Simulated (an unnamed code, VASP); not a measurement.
## One calculation of Al3Si2F, two programs

INCAR

```
SYSTEM = Al3Si2F
  PREC = Accurate
  ENCUT = 600
  EDIFF = 1E-6
  ISMEAR = 0
  SIGMA = 0.1
  LREAL = .False.
  LASPH = .True.
  NELM = 60
  ALGO = Normal
  ISIF = 3
  LWAVE = .False.
  LCHARG = .False.
  GGA = PE
  IBRION = 2
  NSW = 100
  EDIFFG = -0.01
```

KPOINTS

```
regular mesh
0
Gamma
  12 8 4
  0 0 0
```

Contents of POSCAR:

```
Al3Si2F
1.0
    2.7592828730      0.0000000000      0.0000000000
    0.0000000000      3.9017040434      0.0000000000
    0.0000000000      0.0000000000      9.3628029918
Al Si F
3 2 1
Direct
    0.5000000000      0.0000000000      0.9833829718
    0.5000000000      0.0000000000      0.2638499198
    0.5000000000      0.5000000000      0.6213330756
    0.0000000000      0.5000000000      0.8651179075
    0.0000000000      0.0000000000      0.5033717994
    0.5000000000      0.5000000000      0.2629443859
```

Input for the unnamed code:

```yaml
crystal:
  lattice:
    - [2.759282873, 0.0, 0.0]
    - [0.0, 3.9017040434, 0.0]
    - [0.0, 0.0, 9.3628029918]
  atoms:
    - { symbol: Al, position: [0.5, 0.0, 0.9833829718] }
    - { symbol: Al, position: [0.5, 0.0, 0.2638499198] }
    - { symbol: Al, position: [0.5, 0.5, 0.6213330756] }
    - { symbol: Si, position: [0.0, 0.5, 0.8651179075] }
    - { symbol: Si, position: [0.0, 0.0, 0.5033717994] }
    - { symbol: F, position: [0.5, 0.5, 0.2629443859] }
basis:
  ecutwfc: 420
kpoints:
  mp_grid: { grid: [12, 8, 4] }
hamiltonian:
  xc: pbe
scf:
  occupations: { method: gaussian, width: 0.1 }
output:
  forces: true
  stress: true
  eigenvalues: true
relax:
  adjacent_minimum: "off"
  f_tol: 0.01
  max_steps: 80
  cell: { stress_tol: 0.05 }
```

Change from the starting cell: species swapped into the Nd2Al3Ga type (Pmm2, No. 25).

Alike in both runs: task relaxation of cell and atoms; functional PBE; k mesh 12 × 8 × 4; occupations gaussian, width 0.1 eV; no spin polarisation.

|  | VASP | unnamed code |
| --- | --- | --- |
| version | VASP 6.6.1 | unnamed code |
| potentials or method | VASP PAW PBE potentials, release 64 (Al, Si, F) | scalar-relativistic, plane waves, PAW |
| plane-wave cutoff (eV) | 600 | 420 |
| valence electrons in the cell | 24 | 24 |

|  | VASP | unnamed code | unnamed code less VASP |
| --- | --- | --- | --- |
| gap on the k mesh at the Fermi level, each at its own relaxed structure (eV) | none | none | - |
| relaxed volume (Å³/atom) | 16.87 | 16.90 | +0.023 |
| relaxed length of the cell vector where the two differ most in proportion (Å) | 2.837 | 2.839 | +0.0024 |

A gap of «none» marks a metal or a gap that the smearing closes.

Run times:

|  | unnamed code | VASP |
| --- | --- | --- |
| wall time | 47 s | not given |
| run on | 1 thread | 1 core |
| processor | AMD EPYC 9R45 (Zen 5) | AMD EPYC 7R13 |
| launch command | `dft run input.yaml --threads 1 --pin off --max-ram 2560MiB --backend cpu --events-out ev --progress --plain --runs-dir out` | `mpirun -np 1 vasp_std > vasp.out` |

Each time is that of a single run on a shared host, so it is rough. The unnamed code's time covers its whole relaxation, of 8 steps. The unnamed code was a development build.
